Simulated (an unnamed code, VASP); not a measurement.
**One calculation of SnS2, two programs**

```
Sn S
1.0
     3.75647    0.00000    0.00000
    -1.87823    3.25320    0.00000
     0.00000    0.00000    6.05742
Sn S
1 2
Direct
  0.00000 0.00000 0.00000
  0.33333 0.66667 0.25000
  0.66667 0.33333 0.75000
```

Alike in both runs: task single point; functional PBEsol; k mesh 6 × 6 × 4; no spin polarisation.

```csv
,VASP,unnamed code
version,VASP 6.6.1,unnamed code
potentials or method,"VASP PAW PBE potentials, release 64 (Sn_d, S), cutoff 500 eV","plane waves, PAW"
occupations,"gaussian, width 0.01 eV",fixed
valence electrons in the cell,26,26
```

|  | VASP | unnamed code | unnamed code less VASP |
| --- | --- | --- | --- |
| pressure (GPa) | -5.4 | -5.4 | +0.03 |
| traceless stress, the component that is largest in VASP (GPa) | 0.46 | 0.45 | -0.014 |

VASP's potentials were made for PBE, not for PBEsol.
